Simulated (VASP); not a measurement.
Wanted: the native input for a VASP 6.6.1 run.

* Task: single point
* Functional: PBE
* Potentials or basis: VASP PAW PBE potentials, release 64 (Si, Mo_sv)
* Cutoff: 500 eV
* k mesh: 17 × 17 × 17
* Occupations: methfessel-paxton, width 0.1 eV
* Spin: no spin polarisation
* Dipole correction: no
* Further INCAR settings: ALGO = Normal; EDIFF = 1e-06; NBANDS = 18

The structure of Si2Mo lies in POSCAR:

```
Si2Mo
1.0
   -1.6084683806      1.6084683806      3.9366710018
    1.6084683806     -1.6084683806      3.9366710018
    1.6084683806      1.6084683806     -3.9366710018
Si Mo
2 1
Direct
    0.6649262812      0.6649262812      0.0000000000
    0.3350737188      0.3350737188      0.0000000000
    0.0000000000      0.0000000000      0.0000000000
```

One way to write it, as run:

INCAR

```
PREC = Accurate
ENCUT = 500
EDIFF = 1E-6
ISMEAR = 1
SIGMA = 0.1
LREAL = F
LASPH = T
NELM = 120
ALGO = Normal
ISIF = 2
LWAVE = F
LCHARG = F
GGA = PE
NBANDS = 18
GGA_COMPAT = F
```

KPOINTS

```
regular mesh
0
Gamma
  17 17 17
```

Potentials or basis: VASP PAW PBE potentials, release 64 (Si, Mo_sv).

Launch:

```sh
$ cat potpaw_PBE.64/Si/POTCAR potpaw_PBE.64/Mo_sv/POTCAR > POTCAR
$ mpirun -np 1 vasp_std > vasp.out
```

Results of the run:

```yaml
Pressure: 0.2 GPa
Band_gap_on_the_k_mesh: zero (bands 11 and 12 overlap by 0.91 eV)
```

Wall time 4.4 min on 1 thread of Intel(R) Xeon(R) 6975P-C (Granite Rapids) (shared host), peak memory 0.39 GiB.
